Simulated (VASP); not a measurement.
# Pd (Fm-3m) in VASP: a series of runs, part 2 of 2

VASP 6.6.1. The steps go on from the part before.

## (4) Single point, PBE

This run uses another cell than the first one, of 15.39 Å³/atom.

The input, INCAR:

```
ALGO = Normal
EDIFF = 1E-6
ENCUT = 500
GGA = PE
GGA_COMPAT = False
ISIF = 2
ISMEAR = 0
LASPH = True
LCHARG = True
LELF = True
LREAL = False
LVHAR = True
LWAVE = False
NBANDS = 11
NELM = 120
PREC = Accurate
SIGMA = 0.1
```

The input, KPOINTS:

```
k-points
0
Gamma
  8 8 8
```

The input, POSCAR:

```
Pd
1.0
    0.0000000000      1.9741749772      1.9741749772
    1.9741749772      0.0000000000      1.9741749772
    1.9741749772      1.9741749772      0.0000000000
Pd
1
Direct
    0.0000000000      0.0000000000      0.0000000000
```

Potentials or basis: VASP PAW PBE potentials, release 64 (Pd).

Run with:

```bash
cat potpaw_PBE.64/Pd/POTCAR > POTCAR
mpirun -np 1 vasp_std > vasp.out
```

OUTCAR:

```text
EDIFF = 1E-6
   ENCUT = 500
   GGA = PE
   ISIF = 2
   ISMEAR = 0
   LASPH = True
   LREAL = False
   NELM = 120
   PREC = Accurate

 ion  position               nearest neighbor table
   1  0.000  0.000  0.000-

  LATTYP: Found a face centered cubic cell.
 ALAT       =     3.9483499544

  Lattice vectors:

 A1 = (   0.0000000000,   1.9741749772,   1.9741749772)
 A2 = (   1.9741749772,   0.0000000000,   1.9741749772)
 A3 = (   1.9741749772,   1.9741749772,   0.0000000000)

Analysis of symmetry for initial positions (statically):
=====================================================================
 Subroutine PRICEL returns:
 Original cell was already a primitive cell.

 Routine SETGRP: Setting up the symmetry group for a
 face centered cubic supercell.

 Subroutine GETGRP returns: Found 48 space group operations
 (whereof 48 operations were pure point group operations)
 out of a pool of 48 trial point group operations.

The static configuration has the point symmetry O_h .

Analysis of symmetry for dynamics (positions and initial velocities):
=====================================================================
 Subroutine PRICEL returns:
[... 167 lines left out ...]
      2       6.4676      2.00000
      3       6.4676      2.00000
      4       6.4676      2.00000
      5       7.9677      2.00000
      6       7.9677      2.00000
      7      26.2505      0.00000
      8      30.7808      0.00000
      9      30.7808      0.00000
     10      30.7808      0.00000
     11      35.4791      0.00000
[... 309 lines left out ...]
 k-point    24 :      -0.3750    0.2500    0.1250
  band No.  band energies     occupation
      1       5.0236      2.00000
      2       5.7302      2.00000
      3       6.8429      2.00000
      4       7.2794      2.00000
      5       8.9712      1.99722
      6      13.8368      0.00000
      7      16.1925      0.00000
      8      24.4458      0.00000
      9      24.6482      0.00000
     10      29.9381      0.00000
     11      35.3945      0.00000

 [... further k-points ...]

------------------------ aborting loop because EDIFF is reached ----------------------------------------

  FORCE on cell =-STRESS in cart. coord.  units (eV):
  Direction    XX          YY          ZZ          XY          YZ          ZX
  --------------------------------------------------------------------------------------
  -------------------------------------------------------------------------------------
  Total       -0.0199590     -0.0199590     -0.0199590      0.0000000      0.0000000     -0.0000000
  in kB       -2.0780778     -2.0780778     -2.0780778      0.0000000      0.0000000     -0.0000000
  external PRESSURE =      -2.0780778 kB  Pullay stress =       0.0000000 kB

 VOLUME and BASIS-vectors are now :
 -----------------------------------------------------------------------------
  energy-cutoff  :      500.00
  volume of cell :       15.39
      direct lattice vectors                 reciprocal lattice vectors
     0.000000000  1.974174977  1.974174977    -0.253270356  0.253270356  0.253270356
     1.974174977  0.000000000  1.974174977     0.253270356 -0.253270356  0.253270356
     1.974174977  1.974174977  0.000000000     0.253270356  0.253270356 -0.253270356

 POSITION                                       TOTAL-FORCE (eV/Angst)
 -----------------------------------------------------------------------------------
      0.00000      0.00000      0.00000         0.000000      0.000000      0.000000
 -----------------------------------------------------------------------------------
    total drift:                                0.000000      0.000000      0.000000

  FREE ENERGIE OF THE ION-ELECTRON SYSTEM (eV)
  ---------------------------------------------------
  free  energy   TOTEN  =        -5.2040544196 eV

  energy  without entropy=       -5.1925907020  energy(sigma->0) =       -5.19832256
```

OSZICAR:

```text
N       E                     dE             d eps       ncg     rms          rms(c)
DAV:   1     0.381048627310E+02    0.38105E+02   -0.49534E+03   646   0.818E+02
DAV:   2    -0.490136263347E+01   -0.43006E+02   -0.41749E+02   707   0.172E+02
DAV:   3    -0.545334117892E+01   -0.55198E+00   -0.54804E+00   757   0.201E+01
DAV:   4    -0.545579388067E+01   -0.24527E-02   -0.24524E-02   767   0.149E+00
DAV:   5    -0.545582397251E+01   -0.30092E-04   -0.30093E-04   854   0.145E-01    0.689E+00
DAV:   6    -0.521405341197E+01    0.24177E+00   -0.10475E+00   773   0.836E+00    0.341E+00
DAV:   7    -0.520709992681E+01    0.69535E-02   -0.68385E-03   783   0.613E-01    0.187E+00
DAV:   8    -0.520404692178E+01    0.30530E-02   -0.84929E-04   784   0.196E-01    0.301E-02
DAV:   9    -0.520405159160E+01   -0.46698E-05   -0.18447E-05   817   0.347E-02    0.112E-02
DAV:  10    -0.520405460677E+01   -0.30152E-05   -0.18715E-06   758   0.130E-02    0.208E-03
DAV:  11    -0.520405441960E+01    0.18718E-06   -0.30448E-08   457   0.134E-03
   1 F= -.52040544E+01 E0= -.51983226E+01  d E =-.114637E-01
```

Wall time 5.8 s (1 thread of Intel Xeon 8481C, shared host); peak memory 0.12 GiB.

What came out:

- Free energy: -5.2041 eV
- Pressure: -0.2 GPa
- Band gap on the k mesh: zero (bands 5 and 6 overlap by 1.49 eV)

## (5) Relaxation of cell and atoms, PBE

This run uses another cell than the first one, of 14.60 Å³/atom.

The input, INCAR:

```
ALGO = Normal ; EDIFF = 1E-7
EDIFFG = -0.05 ; ENCUT = 500
GGA = PE ; GGA_COMPAT = F
IBRION = 2 ; ISIF = 3
ISMEAR = 0 ; LASPH = T
LCHARG = F ; LREAL = F
LWAVE = F ; NELM = 120
NELMIN = 4 ; NSW = 100
PREC = Accurate ; SIGMA = 0.1
```

KPOINTS is that of step 4.

The input, POSCAR:

```
Pd
1.0
    0.0000000000      1.9400000000      1.9400000000
    1.9400000000      0.0000000000      1.9400000000
    1.9400000000      1.9400000000      0.0000000000
Pd
1
Direct
    0.0000000000      0.0000000000      0.0000000000
```

Run with:

```bash
cat potpaw_PBE.64/Pd/POTCAR > POTCAR
mpirun -np 1 vasp_std > vasp.out
```

Wall time 10 s (1 thread of Intel Xeon 8481C, shared host); peak memory 0.13 GiB.

The run converged. Its results:

```yaml
Free_energy: -5.2039 eV
Relaxed_volume: 15.39 Å³/atom
Relaxed_cell: a = 2.792 Å, b = 2.792 Å, c = 2.792 Å, α = 60.00°, β = 60.00°, γ = 60.00°
Space_group_after_relaxing_to_0.1_Å: Fm-3m (No. 225)
Energy_gained_by_relaxing: 22.3 meV/atom
Ionic_steps: 3
Pressure_after_relaxing: -0.2 GPa
Band_gap_on_the_k_mesh: zero (bands 5 and 6 overlap by 1.49 eV)
```

The path:
```
step  energy change (eV)  largest force (eV/Å)  pressure (GPa)  volume (Å³)
   1              0.0000                0.0000            9.83        14.60
   2              0.0195                0.0000          -10.21        16.58
   3             -0.0223                0.0000           -0.16        15.39
```

Final structure:
```
Pd
1.0
     0.00000    1.97413    1.97413
     1.97413    0.00000    1.97413
     1.97413    1.97413    0.00000
Pd
1
Direct
  0.00000 0.00000 0.00000
```

Levels at points of the mesh, in eV from the Fermi level:
| k point | band 1 | band 2 | band 3 | band 4 | band 5 | band 6 | band 7 | band 8 | band 9 |
| --- | --- | --- | --- | --- | --- | --- | --- | --- | --- |
| (0.00, 0.00, 0.00) | -6.91 | -2.72 | -2.72 | -2.72 | -1.22 | -1.22 | 17.07 | 21.60 | 21.60 |
| (0.50, 0.00, 0.00) | -5.05 | -2.76 | -2.76 | -0.09 | -0.09 | 1.01 | 6.92 | 16.41 | 20.60 |
| (0.50, 0.50, 0.00) | -5.12 | -4.84 | -0.12 | 0.21 | 0.21 | 3.26 | 10.26 | 12.88 | 12.88 |

## (6) Summary

```csv
task,cell,k mesh,gap on the mesh (eV),pressure (GPa)
single point,"a = 2.787 Å, angles 60.0°, 1 atom",18 × 18 × 18,none,-0.2
single point,"a = 2.744 Å, angles 60.0°, 1 atom",8 × 8 × 8,none,9.8
single point,"a = 2.792 Å, angles 60.0°, 1 atom",8 × 8 × 8,none,-0.2
relaxation of cell and atoms,"relaxed from a = 2.744 Å, angles 60.0°, 1 atom",8 × 8 × 8,none,-0.2
```

Alike in all rows: level PBE; potentials or basis VASP PAW PBE potentials, release 64 (Pd); no spin polarisation; cutoff (eV) 500; smearing gaussian 0.1 eV.

Caveats: the cell stands under pressure (at least some runs).

Absolute energies hang on the potentials; compare differences alone.
